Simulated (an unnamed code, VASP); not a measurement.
# One calculation of Br, two programs

```
Br
1.0
     6.98804    0.00000    0.00000
     0.00000    4.15150    0.00000
    -0.51437    0.00000    8.57284
Br
8
Direct
  0.50012 0.34967 0.11906
  0.49988 0.84967 0.38094
  0.49988 0.65033 0.88094
  0.50012 0.15033 0.61906
  0.00012 0.84967 0.11906
  0.99988 0.34967 0.38094
  0.99988 0.15033 0.88094
  0.00012 0.65033 0.61906
```

Alike in both runs: task single point; functional PBE; dispersion D3(BJ); k mesh 4 × 8 × 4; occupations gaussian, width 0.02 eV; no spin polarisation.

```csv
,VASP,unnamed code
version,VASP 6.6.1,unnamed code
potentials or method,"VASP PAW PBE potentials, release 64 (Br)","scalar-relativistic, plane waves, PAW"
plane-wave cutoff (eV),520,420
valence electrons in the cell,56,56
```

```tsv
	VASP	unnamed code	unnamed code less VASP
gap on the k mesh at the Fermi level (eV)	1.33	1.33	-0.001
least direct gap on the mesh (eV)	1.34	1.34	-0.002
pressure (GPa)	0.0	0.0	-0.01
traceless stress, the component that is largest in VASP (GPa)	0.17	0.17	+0.002
rms of the force components (eV/Å)	0.004	0.002	-0.0027
```

Atom by atom the forces differ by 0.003 eV/Å (rms over components).

How long it took:

- unnamed code: 58 s of wall time on 1 thread of an Intel Xeon 6975P-C (Granite Rapids), started by `dft run input.yaml --threads 1 --pin off --max-ram 2560MiB --backend cpu --events-out ev --progress --plain --runs-dir out`.

Each run was timed once on a host shared with other jobs, which can slow it. A time includes anything else that the run computed. The unnamed code was a development build.
